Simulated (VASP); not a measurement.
# Gd (Fm-3m) in VASP: notebook

Runs on Gd. Level: PBE. Tasks: single point.

All numbers are computed with VASP 6.6.1; they aren't measurements. Logs are shortened: lines on timing, memory, paths and dates and some standing lists are left out, and cuts for length are marked.

### 1 The cell of the first run

It takes space group Fm-3m (No. 225, cubic). The conventional cell has a = 5.172 Å, b = 5.172 Å, c = 5.172 Å, α = 90.00°, β = 90.00°, γ = 90.00°. Gd (site symmetry m-3m) has 12 Gd at 3.66 Å within 4.8 Å.

This isn't the form of Gd at room conditions, which is hcp.

### 2 Single point, PBE, collinear spin, ferromagnetic start

Contents of INCAR:

```
PREC = Accurate
ENCUT = 520
EDIFF = 1E-6
ISMEAR = -1
SIGMA = 0.05
LREAL = F
LASPH = T
NELM = 150
ALGO = Normal
ISIF = 2
LWAVE = F
LCHARG = F
ISPIN = 2
MAGMOM = 6.01
LORBIT = 11
NUPDOWN = 6.01
LMAXMIX = 6
GGA = PE
NBANDS = 19
```

Contents of KPOINTS:

```
Automatic mesh
0
Gamma
  11 11 11
```

Contents of POSCAR:

```
Gd
1.0
    0.0000000000      2.5858190855      2.5858190855
    2.5858190855      0.0000000000      2.5858190855
    2.5858190855      2.5858190855      0.0000000000
Gd
1
Direct
    0.0000000000      0.0000000000      0.0000000000
```

Potentials or basis: VASP PAW PBE potentials, release 64 (Gd).

On the command line:

```
cat potpaw_PBE.64/Gd/POTCAR > POTCAR
mpirun -np 1 vasp_std > vasp.out
```

OUTCAR:

```text
PREC = Accurate
   ENCUT = 520
   EDIFF = 1E-6
   ISMEAR = -1
   LREAL = F
   LASPH = T
   NELM = 150
   ISIF = 2
   ISPIN = 2
   LORBIT = 11
   NUPDOWN = 6.01
   GGA = PE

 ion  position               nearest neighbor table
   1  0.000  0.000  0.000-

  LATTYP: Found a face centered cubic cell.
 ALAT       =     5.1716381710

  Lattice vectors:

 A1 = (   0.0000000000,   2.5858190855,   2.5858190855)
 A2 = (   2.5858190855,   0.0000000000,   2.5858190855)
 A3 = (   2.5858190855,   2.5858190855,   0.0000000000)

Analysis of symmetry for initial positions (statically):
=====================================================================
 Subroutine PRICEL returns:
 Original cell was already a primitive cell.

 Routine SETGRP: Setting up the symmetry group for a
 face centered cubic supercell.

 Subroutine GETGRP returns: Found 48 space group operations
 (whereof 48 operations were pure point group operations)
 out of a pool of 48 trial point group operations.

The static configuration has the point symmetry O_h .

Analysis of symmetry for dynamics (positions and initial velocities):
=====================================================================
 Subroutine PRICEL returns:
 Original cell was already a primitive cell.

 Routine SETGRP: Setting up the symmetry group for a
 face centered cubic supercell.

 Subroutine GETGRP returns: Found 48 space group operations
 (whereof 48 operations were pure point group operations)
 out of a pool of 48 trial point group operations.

The dynamic configuration has the point symmetry O_h .

Analysis of structural, dynamic, and magnetic symmetry:
=====================================================================
 Subroutine PRICEL returns:
 Original cell was already a primitive cell.

 Routine SETGRP: Setting up the symmetry group for a
 face centered cubic supercell.

 Subroutine GETGRP returns: Found 48 space group operations
 (whereof 48 operations were pure point group operations)
 out of a pool of 48 trial point group operations.

The overall configuration has the point symmetry O_h .

 Subroutine INISYM returns: Found 48 space group operations
 (whereof 48 operations are pure point group operations),
 and found     1 'primitive' translations

----------------------------------------------------------------------------------------

                                     Primitive cell

  volume of cell :      34.5800

  direct lattice vectors                    reciprocal lattice vectors
     0.000000000  2.585819085  2.585819085    -0.193362329  0.193362329  0.193362329
     2.585819085  0.000000000  2.585819085     0.193362329 -0.193362329  0.193362329
     2.585819085  2.585819085  0.000000000     0.193362329  0.193362329 -0.193362329

  length of vectors
     3.656900421  3.656900421  3.656900421     0.334913378  0.334913378  0.334913378

  position of ions in fractional coordinates (direct lattice)
     0.000000000  0.000000000  0.000000000

  ion indices of the primitive-cell ions
   primitive index   ion index
                 1           1

----------------------------------------------------------------------------------------

 KPOINTS: Automatic mesh

Automatic generation of k-mesh.
 Grid dimensions read from file:
 generate k-points for:   11   11   11

 Generating k-lattice:

  Cartesian coordinates                     Fractional coordinates (reciprocal lattice)
    -0.017578394  0.017578394  0.017578394     0.090909091  0.000000000  0.000000000
     0.017578394 -0.017578394  0.017578394     0.000000000  0.090909091  0.000000000
     0.017578394  0.017578394 -0.017578394     0.000000000  0.000000000  0.090909091

  Length of vectors
     0.030446671  0.030446671  0.030446671

  Shift w.r.t. Gamma in fractional coordinates (k-lattice)
     0.000000000  0.000000000  0.000000000

 Subroutine IBZKPT returns following result:
 ===========================================

 Found     56 irreducible k-points:

 Following reciprocal coordinates:
            Coordinates               Weight
  0.000000  0.000000  0.000000      1.000000
  0.090909  0.000000  0.000000      8.000000
  0.181818  0.000000  0.000000      8.000000
  0.272727  0.000000  0.000000      8.000000
  0.363636  0.000000  0.000000      8.000000
  0.454545  0.000000  0.000000      8.000000
[... 16 lines left out ...]
 -0.272727  0.181818  0.000000     24.000000
 -0.181818  0.181818  0.000000     12.000000
 [... further k-points ...]
   k-points           NKPTS =     56   k-points in BZ     NKDIM =     56   number of bands    NBANDS=     19
   number of dos      NEDOS =    301   number of ions     NIONS =      1
   total plane-waves  NPLWV =  21952
   dimension x,y,z NGX =    28 NGY =   28 NGZ =   28
   dimension x,y,z NGXF=    56 NGYF=   56 NGZF=   56
   ions per type =               1
   NGX,Y,Z   is equivalent  to a cutoff of  12.73, 12.73, 12.73 a.u.
   NGXF,Y,Z  is equivalent  to a cutoff of  25.46, 25.46, 25.46 a.u.
 SYSTEM =  unknown system
   PREC   = accura    normal or accurate (medium, high low for compatibility)
   ISTART =      0    job   : 0-new  1-cont  2-samecut
   ICHARG =      2    charge: 1-file 2-atom 10-const
   ISPIN  =      2    spin polarized calculation?
   LNONCOLLINEAR =      F non collinear calculations
   LSORBIT =      F    spin-orbit coupling
   LASPH  =      T    aspherical Exc in radial PAW
   ENCUT  =  520.0 eV  38.22 Ry    6.18 a.u.   6.80  6.80  6.80*2*pi/ulx,y,z
   NELM   =    150;   NELMIN=  2; NELMDL= -5     # of ELM steps
   EDIFF  = 0.1E-05   stopping-criterion for ELM
   LREAL  =      F    real-space projection
   EDIFFG = 0.1E-04   stopping-criterion for IOM
   NSW    =      0    number of steps for IOM
   IBRION =     -1    ionic relax: 0-MD 1-quasi-New 2-CG
   NFREE  =      0    steps in history (QN), initial steepest desc. (CG)
   ISIF   =      2    stress and relaxation
   ISYM   =      2    0-nonsym 1-usesym 2-fastsym
   POTIM  = 0.5000    time-step for ionic-motion
   TEBEG  =    0.0;   TEEND  =   0.0 temperature during run
   PSTRESS=    0.0 pullay stress
   NELECT =      18.0000    total number of electrons
   NUPDOWN=       6.0100    fix difference up-down
   EMIN   =  10.00;   EMAX   =-10.00  energy-range for DOS
   EFERMI =   0.00;   METHOD = LEGACY
   ISMEAR =    -1;   SIGMA  =   0.05  broadening in eV -4-tet -1-fermi 0-gaus
   EFERMI_NEDOS =   21; number of points for ismear=-14 and -15
   IALGO  =     38    algorithm
   IMIX   =      4    mixing-type and parameters
     AMIX     =   0.40;   BMIX     =  1.00
     AMIX_MAG =   1.60;   BMIX_MAG =  1.00
  volume/ion in A,a.u.               =      34.58       233.36
  Fermi-wavevector in a.u.,A,eV,Ry     =   1.316914  2.488607 23.596086  1.734263
  Thomas-Fermi vector in A             =   2.446993
   LORBIT       =     11    0 simple, 1 ext, 2 COOP (PROOUT), +10 PAW based schemes
   GGA     = PE    functional components
   LHFCALC =     F    Hartree Fock is set to
   AEXX    =    0.0000 exact exchange contribution
   IVDW    =     0    specifies the selected vdW correction
   LEPSILON=     F    determine dielectric tensor
   LRPA    =     F    only Hartree local field effects (RPA)
 spin polarized calculation
  energy-cutoff  :      520.00
  volume of cell :       34.58
 maximum number of plane-waves:       950
   NGX = 13   NGY = 13   NGZ = 13

 number of electron      18.0000002 magnetization       6.0100003

 Free energy of the ion-electron system (eV)
  ---------------------------------------------------
  ext. energy  EPLUGINS =         0.00000000
  ---------------------------------------------------
  free energy    TOTEN  =       -11.39965371 eV

  energy without entropy =      -11.38143372  energy(sigma->0) =      -11.39054372

 E-fermi :   3.1036     XC(G=0):  -9.7672

 val. band max:        3.0720144831   @ k =  -0.3636   0.3636   0.1818
 cond. band min:       2.3502534677   @ k =  -0.3636   0.3636   0.1818
 fundamental gap:     -0.7217610155
 Fermi energy:         2.3294898990

 spin component 1

 k-point     1 :       0.0000    0.0000    0.0000
  band No.  band energies     occupation
      1     -42.1241      1.00000
      2     -19.2269      1.00000
      3     -19.2269      1.00000
      4     -19.2269      1.00000
      5      -1.6037      1.00000
      6      -1.4364      1.00000
[... 11 lines left out ...]
     18      12.5374      0.00000
     19      15.4057      0.00000

 k-point     2 :       0.0909    0.0000    0.0000
  band No.  band energies     occupation
      1     -42.1201      1.00000
      2     -19.2768      1.00000
      3     -19.2333      1.00000
      4     -19.2333      1.00000
      5      -1.4399      1.00000
      6      -1.4315      1.00000
[... 476 lines left out ...]
 k-point    24 :      -0.1818    0.1818    0.0000
  band No.  band energies     occupation
      1     -42.0905      1.00000
      2     -19.5594      1.00000
      3     -19.3662      1.00000
      4     -19.2669      1.00000
      5      -1.4482      1.00000
      6      -1.4194      1.00000
[... 11 lines left out ...]
     18      12.9844      0.00000
     19      15.6293      0.00000

 [... further k-points ...]

 spin component 2

 k-point     1 :       0.0000    0.0000    0.0000
  band No.  band energies     occupation
      1     -39.2280      1.00000
      2     -17.2305      1.00000
      3     -17.2305      1.00000
      4     -17.2305      1.00000
      5      -1.9920      1.00000
      6       3.3228      0.01233
[... 11 lines left out ...]
     18      11.9383      0.00000
     19      15.1944      0.00000

 k-point     2 :       0.0909    0.0000    0.0000
  band No.  band energies     occupation
      1     -39.2225      1.00000
      2     -17.2978      1.00000
      3     -17.2387      1.00000
      4     -17.2387      1.00000
      5      -1.7674      1.00000
      6       3.2800      0.02854
[... 476 lines left out ...]
 k-point    24 :      -0.1818    0.1818    0.0000
  band No.  band energies     occupation
      1     -39.1823      1.00000
      2     -17.6736      1.00000
      3     -17.4131      1.00000
      4     -17.2812      1.00000
      5       0.0383      1.00000
      6       2.9525      0.95358
[... 11 lines left out ...]
     18      13.0534      0.00000
     19      15.1908      0.00000

 [... further k-points ...]

------------------------ aborting loop because EDIFF is reached ----------------------------------------

  FORCE on cell =-STRESS in cart. coord.  units (eV):
  Direction    XX          YY          ZZ          XY          YZ          ZX
  --------------------------------------------------------------------------------------
  -------------------------------------------------------------------------------------
  Total       -0.0079043     -0.0079043     -0.0079043      0.0000000      0.0000000      0.0000000
  in kB       -0.3662263     -0.3662263     -0.3662263      0.0000000      0.0000000      0.0000000
  external PRESSURE =      -0.3662263 kB  Pullay stress =       0.0000000 kB

 VOLUME and BASIS-vectors are now :
 -----------------------------------------------------------------------------
  energy-cutoff  :      520.00
  volume of cell :       34.58
      direct lattice vectors                 reciprocal lattice vectors
     0.000000000  2.585819085  2.585819085    -0.193362329  0.193362329  0.193362329
     2.585819085  0.000000000  2.585819085     0.193362329 -0.193362329  0.193362329
     2.585819085  2.585819085  0.000000000     0.193362329  0.193362329 -0.193362329

 POSITION                                       TOTAL-FORCE (eV/Angst)
 -----------------------------------------------------------------------------------
      0.00000      0.00000      0.00000        -0.000000     -0.000000      0.000000
 -----------------------------------------------------------------------------------
    total drift:                               -0.000000     -0.000000     -0.000000

  FREE ENERGIE OF THE ION-ELECTRON SYSTEM (eV)
  ---------------------------------------------------
  free  energy   TOTEN  =       -11.3996537100 eV

  energy  without entropy=      -11.3814337231  energy(sigma->0) =      -11.39054372

 total charge

# of ion       s       p       d       f       tot
--------------------------------------------------
    1        2.071   5.566   0.495   7.090  15.223

 magnetization (x)

# of ion       s       p       d       f       tot
--------------------------------------------------
    1       -0.001  -0.106  -0.176   6.696   6.413
```

Wall time 68 s (1 thread of AMD EPYC 9R45 (Zen 5), shared host); peak memory 0.19 GiB.

What came out:

| Item | Value |
| --- | --- |
| Free energy | -11.3997 eV |
| Pressure | 0.0 GPa |
| Net moment | 6.01 μB per cell |
| Site moments | Gd +6.41 μB |
| Valence electrons inside the program's atomic spheres | Gd 15.22 |

Caveat: spin-orbit coupling is left out, which moves the levels of the heavy elements; the total moment is fixed, so each spin has its own Fermi level and the state may be an excited one; semilocal functionals describe open f shells poorly, which spoils levels, moments and volumes.

### 3 Single point, PBE, collinear spin, ferromagnetic start

Contents of INCAR:

```
  ALGO = Normal
  EDIFF = 1E-6
  ENCUT = 520
  GGA = PE
  ISIF = 2
  ISMEAR = -1
  ISPIN = 2
  LASPH = T
  LCHARG = F
  LMAXMIX = 6
  LORBIT = 11
  LREAL = F
  LWAVE = F
  MAGMOM = 8.65
  NBANDS = 19
  NELM = 150
  NUPDOWN = 8.65
  PREC = Accurate
  SIGMA = 0.05
```

Contents of KPOINTS:

```
k-points
0
Gamma
  11 11 11
```

POSCAR is that of step 2.

Potentials or basis: VASP PAW PBE potentials, release 64 (Gd).

On the command line:

```
cat potpaw_PBE.64/Gd/POTCAR > POTCAR
mpirun -np 1 vasp_std > vasp.out
```

Run time: 68 s. Hardware: 1 thread of AMD EPYC 9R45 (Zen 5), shared host; peak memory 0.19 GiB.

It converged, with:

```
Free energy                                           : -11.4812 eV
Pressure                                              : 1.1 GPa
Net moment                                            : 8.65 μB per cell
Site moments                                          : Gd +7.33 μB
Valence electrons inside the program's atomic spheres : Gd 15.17
```

Caveat: spin-orbit coupling is left out, which moves the levels of the heavy elements; the total moment is fixed, so each spin has its own Fermi level and the state may be an excited one; semilocal functionals describe open f shells poorly, which spoils levels, moments and volumes. The state reached can hang on the start; a lower one may exist.

### 4 Single point, PBE, collinear spin, ferromagnetic start

Contents of INCAR:

```
SYSTEM = Gd
ALGO     = Normal         ! electronic algorithm
EDIFF    = 1E-6           ! SCF threshold, eV
ENCUT    = 520            ! plane-wave cutoff, eV
GGA      = PE             ! functional
ISIF     = 2              ! what is computed and relaxed
ISMEAR   = -1             ! smearing method
ISPIN    = 2              ! spin polarisation
LASPH    = .True.         ! aspherical terms in the spheres
LCHARG   = .True.         ! write CHGCAR
LELF     = .True.         ! ELF
LMAXMIX  = 6              ! l up to which the mixer works
LORBIT   = 11             ! projections on sites
LREAL    = .False.        ! projectors in reciprocal space
LVHAR    = .True.       
LWAVE    = .False.        ! write WAVECAR
MAGMOM   = 9.77           ! initial moments
NBANDS   = 19             ! bands
NELM     = 150            ! most SCF steps
NUPDOWN  = 9.77           ! fixed moment
PREC     = Accurate       ! precision mode
SIGMA    = 0.05           ! smearing width, eV
```

Contents of KPOINTS:

```
k-points
0
Gamma
  11 11 11
  0 0 0
```

POSCAR is that of step 3.

On the command line:

```
cat potpaw_PBE.64/Gd/POTCAR > POTCAR
mpirun -np 1 vasp_std > vasp.out
```

Run time: 55 s. Hardware: 1 thread of AMD EPYC 9R45 (Zen 5), shared host; peak memory 0.19 GiB.

Results (log left out):

| Quantity | Value |
| --- | --- |
| Free energy | -10.8078 eV |
| Pressure | 2.7 GPa |
| Net moment | 9.77 μB per cell |
| Site moments | Gd +7.66 μB |
| Valence electrons inside the program's atomic spheres | Gd 15.22 |

Caveat: spin-orbit coupling is left out, which moves the levels of the heavy elements; the total moment is fixed, so each spin has its own Fermi level and the state may be an excited one; semilocal functionals describe open f shells poorly, which spoils levels, moments and volumes. The state reached can hang on the start; a lower one may exist.

### 5 Overview

| fixed moment (μB) | pressure (GPa) | moment (μB) |
| --- | --- | --- |
| 6.01 | 0.0 | 6.01 |
| 8.65 | 1.1 | 8.65 |
| 9.77 | 2.7 | 9.77 |

Alike in all rows: task single point; level PBE; potentials or basis VASP PAW PBE potentials, release 64 (Gd); spin collinear, ferromagnetic start; cell as given; k mesh 11 × 11 × 11; cutoff (eV) 520; smearing fermi-dirac 0.05 eV.

Caveats: spin-orbit coupling is left out, which moves the levels of the heavy elements; the total moment is fixed, so each spin has its own Fermi level and the state may be an excited one; semilocal functionals describe open f shells poorly, which spoils levels, moments and volumes.

Total energies depend on the potentials used, so only differences within one code and one set of settings carry meaning.
